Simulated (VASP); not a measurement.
# Cr (P6_3/mmc) in VASP: notebook

The runs below take Cr through single point, relaxation of cell and atoms, with PBE.

Everything below comes from runs of VASP 6.6.1. Logs are shortened: lines on timing, memory, paths and dates and some standing lists are left out, and cuts for length are marked.

### 1 The cell of the first run

The structure is hexagonal, space group P6_3/mmc (No. 194). Conventional cell: a = 2.490 Å, b = 2.490 Å, c = 4.445 Å, α = 90.00°, β = 90.00°, γ = 120.00°. Cr (site symmetry -6m2) has 12 Cr at 2.49 to 2.65 Å within 3.3 Å.

This isn't the form of Cr at room conditions, which is bcc.

### 2 Single point, PBE

File INCAR:

```
PREC = Accurate ; ENCUT = 520
EDIFF = 1E-6 ; ISMEAR = -1
SIGMA = 0.1 ; LREAL = F
LASPH = T ; NELM = 80
ALGO = Normal ; ISIF = 2
LWAVE = F ; LCHARG = F
GGA = PE ; NBANDS = 19
```

File KPOINTS:

```
regular mesh
0
Gamma
  14 14 8
```

File POSCAR:

```
Cr
1.0
    2.4895330018      0.0000000000      0.0000000000
   -1.2447665009      2.1559988231      0.0000000000
    0.0000000000      0.0000000000      4.4450364054
Cr
2
Direct
    0.3333333333      0.6666666667      0.2500000000
    0.6666666667      0.3333333333      0.7500000000
```

Potentials or basis: VASP PAW PBE potentials, release 64 (Cr_pv).

Launch:

```
> cat potpaw_PBE.64/Cr_pv/POTCAR > POTCAR
> mpirun -np 1 vasp_std > vasp.out
```

OUTCAR:

```text
PREC = Accurate
   ENCUT = 520
   EDIFF = 1E-6
   ISMEAR = -1
   LREAL = F
   LASPH = T
   NELM = 80
   ISIF = 2
   GGA = PE

 ion  position               nearest neighbor table
   1  0.333  0.667  0.250-   2 2.65   2 2.65   2 2.65   2 2.65   2 2.65   2 2.65
   2  0.667  0.333  0.750-   1 2.65   1 2.65   1 2.65   1 2.65   1 2.65   1 2.65

  LATTYP: Found a hexagonal cell.
 ALAT       =     2.4895330018
 C/A-ratio  =     1.7854900506

  Lattice vectors:

 A1 = (   2.4895330018,   0.0000000000,   0.0000000000)
 A2 = (  -1.2447665009,   2.1559988231,   0.0000000000)
 A3 = (   0.0000000000,   0.0000000000,   4.4450364054)

Analysis of symmetry for initial positions (statically):
=====================================================================
 Subroutine PRICEL returns:
 Original cell was already a primitive cell.

 Routine SETGRP: Setting up the symmetry group for a
 hexagonal supercell.

 Subroutine GETGRP returns: Found 24 space group operations
 (whereof 12 operations were pure point group operations)
 out of a pool of 24 trial point group operations.

The static configuration has the point symmetry D_3d.
 The point group associated with its full space group is D_6h.

Analysis of symmetry for dynamics (positions and initial velocities):
=====================================================================
 Subroutine PRICEL returns:
 Original cell was already a primitive cell.

 Routine SETGRP: Setting up the symmetry group for a
 hexagonal supercell.

 Subroutine GETGRP returns: Found 24 space group operations
 (whereof 12 operations were pure point group operations)
 out of a pool of 24 trial point group operations.

The dynamic configuration has the point symmetry D_3d.
 The point group associated with its full space group is D_6h.

 Subroutine INISYM returns: Found 24 space group operations
 (whereof 12 operations are pure point group operations),
 and found     1 'primitive' translations

----------------------------------------------------------------------------------------

                                     Primitive cell

  volume of cell :      23.8584

  direct lattice vectors                    reciprocal lattice vectors
     2.489533002  0.000000000  0.000000000     0.401681761  0.231911073  0.000000000
    -1.244766501  2.155998823  0.000000000     0.000000000  0.463822146  0.000000000
     0.000000000  0.000000000  4.445036405     0.000000000  0.000000000  0.224970036
[... 80 lines left out ...]
   LSORBIT =      F    spin-orbit coupling
   LASPH  =      T    aspherical Exc in radial PAW
   ENCUT  =  520.0 eV  38.22 Ry    6.18 a.u.   4.63  4.63  8.26*2*pi/ulx,y,z
   NELM   =     80;   NELMIN=  2; NELMDL= -5     # of ELM steps
   EDIFF  = 0.1E-05   stopping-criterion for ELM
   LREAL  =      F    real-space projection
   EDIFFG = 0.1E-04   stopping-criterion for IOM
   NSW    =      0    number of steps for IOM
   IBRION =     -1    ionic relax: 0-MD 1-quasi-New 2-CG
   NFREE  =      0    steps in history (QN), initial steepest desc. (CG)
   ISIF   =      2    stress and relaxation
   ISYM   =      2    0-nonsym 1-usesym 2-fastsym
   POTIM  = 0.5000    time-step for ionic-motion
   TEBEG  =    0.0;   TEEND  =   0.0 temperature during run
   PSTRESS=    0.0 pullay stress
   NELECT =      24.0000    total number of electrons
   NUPDOWN=      -1.0000    fix difference up-down
   EMIN   =  10.00;   EMAX   =-10.00  energy-range for DOS
   EFERMI =   0.00;   METHOD = LEGACY
   ISMEAR =    -1;   SIGMA  =   0.10  broadening in eV -4-tet -1-fermi 0-gaus
   EFERMI_NEDOS =   21; number of points for ismear=-14 and -15
   IALGO  =     38    algorithm
   IMIX   =      4    mixing-type and parameters
     AMIX     =   0.40;   BMIX     =  1.00
     AMIX_MAG =   1.60;   BMIX_MAG =  1.00
  volume/ion in A,a.u.               =      11.93        80.50
  Fermi-wavevector in a.u.,A,eV,Ry     =   1.640330  3.099775 36.608976  2.690684
  Thomas-Fermi vector in A             =   2.730987
   LORBIT       =      0    0 simple, 1 ext, 2 COOP (PROOUT), +10 PAW based schemes
   GGA     = PE    functional components
   LHFCALC =     F    Hartree Fock is set to
   AEXX    =    0.0000 exact exchange contribution
   IVDW    =     0    specifies the selected vdW correction
   LEPSILON=     F    determine dielectric tensor
   LRPA    =     F    only Hartree local field effects (RPA)
 non-spin polarized calculation
  energy-cutoff  :      520.00
  volume of cell :       23.86
 maximum number of plane-waves:       665
 NGX is ok and might be reduce to    20
   NGX =  9   NGY =  9   NGZ = 17

 number of electron      24.0000018 magnetization

 Free energy of the ion-electron system (eV)
  ---------------------------------------------------
  ext. energy  EPLUGINS =         0.00000000
  ---------------------------------------------------
  free energy    TOTEN  =       -18.27627663 eV

  energy without entropy =      -18.17024213  energy(sigma->0) =      -18.22325938

 E-fermi :  10.3656     XC(G=0): -13.4642

 val. band max:       10.3537007062   @ k =   0.2143   0.2143   0.2500
 cond. band min:      10.3734198136   @ k =   0.2857   0.2857   0.1250
 fundamental gap:      0.0197191074
 Fermi energy:        10.3655693837

 k-point     1 :       0.0000    0.0000    0.0000
  band No.  band energies     occupation
      1     -32.8850      2.00000
      2     -32.2201      2.00000
      3     -32.0688      2.00000
      4     -32.0688      2.00000
      5     -32.0048      2.00000
      6     -32.0048      2.00000
[... 505 lines left out ...]
      6     -32.3844      2.00000
[... 11 lines left out ...]
     18      17.8032      0.00000
     19      17.8212      0.00000

 [... further k-points ...]

------------------------ aborting loop because EDIFF is reached ----------------------------------------

  FORCE on cell =-STRESS in cart. coord.  units (eV):
  Direction    XX          YY          ZZ          XY          YZ          ZX
  --------------------------------------------------------------------------------------
  -------------------------------------------------------------------------------------
  Total       -0.0714626     -0.0714626     -0.0563657      0.0000000     -0.0000000      0.0000000
  in kB       -4.7989682     -4.7989682     -3.7851558      0.0000000     -0.0000000      0.0000000
  external PRESSURE =      -4.4610308 kB  Pullay stress =       0.0000000 kB

 VOLUME and BASIS-vectors are now :
 -----------------------------------------------------------------------------
  energy-cutoff  :      520.00
  volume of cell :       23.86
      direct lattice vectors                 reciprocal lattice vectors
     2.489533002  0.000000000  0.000000000     0.401681761  0.231911073  0.000000000
    -1.244766501  2.155998823  0.000000000     0.000000000  0.463822146  0.000000000
     0.000000000  0.000000000  4.445036405     0.000000000  0.000000000  0.224970036

 POSITION                                       TOTAL-FORCE (eV/Angst)
 -----------------------------------------------------------------------------------
     -0.00000      1.43733      1.11126        -0.000000      0.000000      0.000000
      1.24477      0.71867      3.33378         0.000000     -0.000000      0.000000
 -----------------------------------------------------------------------------------
    total drift:                               -0.000000      0.000000     -0.000000

  FREE ENERGIE OF THE ION-ELECTRON SYSTEM (eV)
  ---------------------------------------------------
  free  energy   TOTEN  =       -18.2762766349 eV

  energy  without entropy=      -18.1702421307  energy(sigma->0) =      -18.22325938
```

OSZICAR:

```text
N       E                     dE             d eps       ncg     rms          rms(c)
DAV:   1     0.241369494969E+03    0.24137E+03   -0.14591E+04  4568   0.159E+03
DAV:   2    -0.133284146171E+02   -0.25470E+03   -0.24950E+03  4653   0.441E+02
DAV:   3    -0.212979004026E+02   -0.79695E+01   -0.78704E+01  4737   0.933E+01
DAV:   4    -0.214047972736E+02   -0.10690E+00   -0.10681E+00  6024   0.989E+00
DAV:   5    -0.214069536673E+02   -0.21564E-02   -0.21502E-02  5047   0.137E+00    0.172E+01
DAV:   6    -0.182968532518E+02    0.31101E+01   -0.15355E+01  4758   0.446E+01    0.239E+00
DAV:   7    -0.182955164731E+02    0.13368E-02   -0.56561E-01  5049   0.591E+00    0.131E+00
DAV:   8    -0.182775933426E+02    0.17923E-01   -0.35063E-02  5775   0.212E+00    0.338E-01
DAV:   9    -0.182766833668E+02    0.90998E-03   -0.14395E-02  4885   0.122E+00    0.178E-01
DAV:  10    -0.182762724296E+02    0.41094E-03   -0.21981E-03  4919   0.492E-01    0.478E-02
DAV:  11    -0.182762836313E+02   -0.11202E-04   -0.45887E-05  7054   0.500E-02    0.204E-02
DAV:  12    -0.182762766965E+02    0.69347E-05   -0.12893E-05  4938   0.401E-02    0.272E-03
DAV:  13    -0.182762766349E+02    0.61649E-07   -0.53997E-07  2951   0.765E-03
   1 F= -.18276277E+02 E0= -.18223259E+02  d E =-.106035E+00
```

Wall time 83 s (1 thread of Intel Xeon 8259CL, shared host); peak memory 0.17 GiB.

What came out:

* Free energy: -18.2763 eV
* Pressure: -0.4 GPa
* Band gap on the k mesh: zero (bands 12 and 13 overlap by 1.27 eV)

Caveat: the run has no spin polarisation. Spin polarisation is off, so any magnetic state and its effect on volume and gap are missing.

### 3 Relaxation of cell and atoms, PBE

This run uses another cell than the first one, of 11.99 Å³/atom.

File INCAR:

```
  ALGO = Normal
  EDIFF = 1E-6
  EDIFFG = -0.01
  ENCUT = 600
  GGA = PE
  IBRION = 2
  ISIF = 3
  ISMEAR = -1
  LASPH = True
  LCHARG = False
  LREAL = False
  LWAVE = False
  NELM = 60
  NSW = 80
  PREC = Accurate
  SIGMA = 0.1
```

File KPOINTS:

```
k-points
0
Gamma
  14 14 8
```

File POSCAR:

```
Cr
1.0
    2.5692592270      0.0000000000      0.0000000000
   -1.2846296135      2.2250437595      0.0000000000
    0.0000000000      0.0000000000      4.1956003177
Cr
2
Direct
    0.3333333333      0.6666666667      0.2500000000
    0.6666666667      0.3333333333      0.7500000000
```

Potentials or basis: VASP PAW PBE potentials, release 64 (Cr_pv).

Launch:

```
> cat potpaw_PBE.64/Cr_pv/POTCAR > POTCAR
> mpirun -np 1 vasp_std > vasp.out
```

Run time: 7.6 min. Hardware: 1 thread of Intel Xeon 8259CL, shared host; peak memory 0.2 GiB.

It converged, with:

| Quantity | Value |
| --- | --- |
| Free energy | -18.2764 eV |
| Relaxed volume | 11.90 Å³/atom |
| Relaxed cell | a = 2.488 Å, b = 2.488 Å, c = 4.442 Å, α = 90.00°, β = 90.00°, γ = 120.00° |
| Space group after relaxing (to 0.1 Å) | P6_3/mmc (No. 194) |
| Energy gained by relaxing | 38.8 meV/atom |
| Ionic steps | 10 |
| Pressure after relaxing | 0.0 GPa |
| Band gap on the k mesh | zero (bands 12 and 13 overlap by 1.28 eV) |

Step by step:
```
step  energy change (eV)  largest force (eV/Å)  pressure (GPa)  volume (Å³)
   1              0.0000                0.0000           -1.92        23.99
   2             -0.0483                0.0000            3.00        23.48
   3             -0.0590                0.0000            6.83        23.14
   4             -0.0732                0.0000            3.62        23.47
   5             -0.0733                0.0000            3.29        23.49
   6             -0.0774                0.0000            0.75        23.73
   7             -0.0776                0.0000            0.34        23.78
   8             -0.0776                0.0000           -0.10        23.81
   9             -0.0776                0.0000            0.17        23.80
  10             -0.0777                0.0000           -0.01        23.80
```

Final structure:
```
CELL_PARAMETERS angstrom
2.48760 0.00000 0.00000
-1.24380 2.15433 0.00000
0.00000 0.00000 4.44195
ATOMIC_POSITIONS crystal
Cr 0.33333 0.66667 0.25000
Cr 0.66667 0.33333 0.75000
```

Levels at points of the mesh, in eV from the Fermi level:
```tsv
k point	band 8	band 9	band 10	band 11	band 12	band 13	band 14	band 15	band 16
(0.00, 0.00, 0.00)	-4.06	-1.20	-0.35	-0.35	-0.23	-0.02	-0.02	1.06	1.06
(0.50, 0.00, 0.00)	-3.45	-3.38	-0.92	-0.60	-0.28	-0.15	2.29	2.81	2.93
(0.00, 0.00, 0.50)	-5.63	-1.60	-1.60	-0.33	-0.33	-0.33	-0.33	1.79	1.79
(0.50, 0.00, 0.50)	-3.91	-2.46	-2.46	0.93	0.93	1.28	1.28	2.87	2.87
```

Caveat: the run has no spin polarisation. Spin polarisation is off, so any magnetic state and its effect on volume and gap are missing.

### 4 Single point, PBE (10.50 Å³/atom)

This run uses another cell than the first one, of 10.50 Å³/atom.

File INCAR:

```
PREC = Accurate
ENCUT = 520
EDIFF = 1E-6
ISMEAR = -1
SIGMA = 0.1
LREAL = False
LASPH = True
NELM = 80
ALGO = Normal
ISIF = 2
LWAVE = False
LCHARG = False
GGA = PE
NBANDS = 19
```

File KPOINTS:

```
Automatic mesh
0
Gamma
  24 24 12
```

File POSCAR:

```
Cr
1.0
    2.3856795719      0.0000000000      0.0000000000
   -1.1928397860      2.0660591146      0.0000000000
    0.0000000000      0.0000000000      4.2596071397
Cr
2
Direct
    0.3333333333      0.6666666667      0.2500000000
    0.6666666667      0.3333333333      0.7500000000
```

Launch:

```
> cat potpaw_PBE.64/Cr_pv/POTCAR > POTCAR
> mpirun -np 1 vasp_std > vasp.out
```

It took 3.4 min on 1 thread of Intel Xeon 8259CL, shared host; peak memory 0.25 GiB.

Results (log left out):

```yaml
Free_energy: -17.9701 eV
Pressure: 38.6 GPa
Band_gap_on_the_k_mesh: zero (bands 12 and 13 overlap by 1.53 eV)
```

Stress tensor (GPa, compression positive):
```
39.95  0.00  0.00
 0.00 39.95  0.00
 0.00  0.00 36.01
```

Levels at points of the mesh, in eV from the Fermi level:
```csv
k point,band 8,band 9,band 10,band 11,band 12,band 13,band 14,band 15,band 16,band 17
"(0.00, 0.00, 0.00)",-4.53,-1.45,-0.47,-0.47,-0.06,-0.06,-0.05,1.23,1.23,2.58
"(0.50, 0.00, 0.00)",-4.05,-3.91,-1.11,-0.53,-0.31,-0.24,2.72,3.32,3.47,4.85
"(0.00, 0.00, 0.50)",-5.86,-1.87,-1.87,-0.44,-0.44,-0.44,-0.44,2.11,2.11,2.11
"(0.50, 0.00, 0.50)",-4.56,-2.95,-2.95,1.07,1.07,1.57,1.57,3.40,3.40,4.10
```

Caveat: the cell stands under pressure; the run has no spin polarisation.

### 5 Single point, PBE (10.97 Å³/atom)

This run uses another cell than the first one, of 10.97 Å³/atom.

File INCAR:

```
SYSTEM = Cr
  PREC = Accurate
  ENCUT = 520
  EDIFF = 1E-7
  ISMEAR = -1
  SIGMA = 0.1
  LREAL = .False.
  LASPH = .True.
  NELM = 80
  ALGO = Normal
  ISIF = 2
  LWAVE = .False.
  LCHARG = .False.
  GGA = PE
  NBANDS = 19
```

File KPOINTS:

```
regular mesh
0
Gamma
  24 24 12
  0 0 0
```

File POSCAR:

```
Cr
1.0
    2.4212919800      0.0000000000      0.0000000000
   -1.2106459900      2.0969003647      0.0000000000
    0.0000000000      0.0000000000      4.3231927401
Cr
2
Direct
    0.3333333333      0.6666666667      0.2500000000
    0.6666666667      0.3333333333      0.7500000000
```

Potentials or basis: VASP PAW PBE potentials, release 64 (Cr_pv).

Launch:

```
> cat potpaw_PBE.64/Cr_pv/POTCAR > POTCAR
> mpirun -np 1 vasp_std > vasp.out
```

OUTCAR:

```text
SYSTEM = Cr
   PREC = Accurate
   ENCUT = 520
   EDIFF = 1E-7
   ISMEAR = -1
   LREAL = .False.
   LASPH = .True.
   NELM = 80
   ISIF = 2
   GGA = PE

 ion  position               nearest neighbor table
   1  0.333  0.667  0.250-   2 2.57   2 2.57   2 2.57   2 2.57   2 2.57   2 2.57
   2  0.667  0.333  0.750-   1 2.57   1 2.57   1 2.57   1 2.57   1 2.57   1 2.57

  LATTYP: Found a hexagonal cell.
 ALAT       =     2.4212919800
 C/A-ratio  =     1.7854900507

  Lattice vectors:

[... 716 lines left out ...]

------------------------ aborting loop because EDIFF is reached ----------------------------------------

  FORCE on cell =-STRESS in cart. coord.  units (eV):
  Direction    XX          YY          ZZ          XY          YZ          ZX
  --------------------------------------------------------------------------------------
  -------------------------------------------------------------------------------------
  Total        3.2267018      3.2267018      2.9096692     -0.0000000     -0.0000000      0.0000000
  in kB      235.5265400    235.5265400    212.3853907     -0.0000000     -0.0000000      0.0000000
  external PRESSURE =     227.8128236 kB  Pullay stress =       0.0000000 kB

 VOLUME and BASIS-vectors are now :
 -----------------------------------------------------------------------------
  energy-cutoff  :      520.00
  volume of cell :       21.95
      direct lattice vectors                 reciprocal lattice vectors
     2.421291980  0.000000000  0.000000000     0.413002648  0.238447190  0.000000000
    -1.210645990  2.096900365  0.000000000     0.000000000  0.476894380  0.000000000
     0.000000000  0.000000000  4.323192740     0.000000000  0.000000000  0.231310529

 POSITION                                       TOTAL-FORCE (eV/Angst)
 -----------------------------------------------------------------------------------
     -0.00000      1.39793      1.08080         0.000000     -0.000000      0.000000
      1.21065      0.69897      3.24239        -0.000000      0.000000      0.000000
 -----------------------------------------------------------------------------------
    total drift:                               -0.000000      0.000000     -0.000000

  FREE ENERGIE OF THE ION-ELECTRON SYSTEM (eV)
  ---------------------------------------------------
  free  energy   TOTEN  =       -18.1518328049 eV

  energy  without entropy=      -18.0549696747  energy(sigma->0) =      -18.10340124
```

It took 3.6 min on 1 thread of Intel Xeon 8259CL, shared host; peak memory 0.25 GiB.

Results:

| Property | Result |
| --- | --- |
| Free energy | -18.1518 eV |
| Pressure | 22.8 GPa |
| Band gap on the k mesh | zero (bands 12 and 13 overlap by 1.44 eV) |

Stress tensor (GPa, compression positive):
```
23.55  0.00  0.00
 0.00 23.55  0.00
 0.00  0.00 21.24
```

Levels at points of the mesh, in eV from the Fermi level:
| k point | band 8 | band 9 | band 10 | band 11 | band 12 | band 13 | band 14 | band 15 | band 16 | band 17 |
| --- | --- | --- | --- | --- | --- | --- | --- | --- | --- | --- |
| (0.00, 0.00, 0.00) | -4.36 | -1.35 | -0.42 | -0.42 | -0.13 | -0.05 | -0.05 | 1.17 | 1.17 | 2.43 |
| (0.50, 0.00, 0.00) | -3.80 | -3.74 | -1.04 | -0.56 | -0.30 | -0.20 | 2.56 | 3.13 | 3.27 | 4.56 |
| (0.00, 0.00, 0.50) | -5.78 | -1.77 | -1.77 | -0.39 | -0.39 | -0.39 | -0.39 | 1.99 | 1.99 | 1.99 |
| (0.50, 0.00, 0.50) | -4.32 | -2.76 | -2.76 | 1.02 | 1.02 | 1.46 | 1.46 | 3.21 | 3.21 | 3.85 |

Caveat: the cell stands under pressure; the run has no spin polarisation.

### 6 Summary

```tsv
task	cell	k mesh	cutoff (eV)	gap on the mesh (eV)	pressure (GPa)
single point	a = 2.490, b = 2.490, c = 4.445 Å, angles 90.0, 90.0, 120.0°, 2 atoms	14 × 14 × 8	520	none	-0.4
relaxation of cell and atoms	relaxed from a = 2.569, b = 2.569, c = 4.196 Å, angles 90.0, 90.0, 120.0°, 2 atoms	14 × 14 × 8	600	none	0.0
single point	a = 2.386, b = 2.386, c = 4.260 Å, angles 90.0, 90.0, 120.0°, 2 atoms	24 × 24 × 12	520	none	38.6
single point	a = 2.421, b = 2.421, c = 4.323 Å, angles 90.0, 90.0, 120.0°, 2 atoms	24 × 24 × 12	520	none	22.8
```

Alike in all rows: level PBE; potentials or basis VASP PAW PBE potentials, release 64 (Cr_pv); no spin polarisation; smearing fermi-dirac 0.1 eV.

Caveats: the run has no spin polarisation; the cell stands under pressure (at least some runs).

Total energies depend on the potentials used, so only differences within one code and one set of settings carry meaning.

The gap in the log of VASP goes by the Fermi energy; the results here count the filled bands.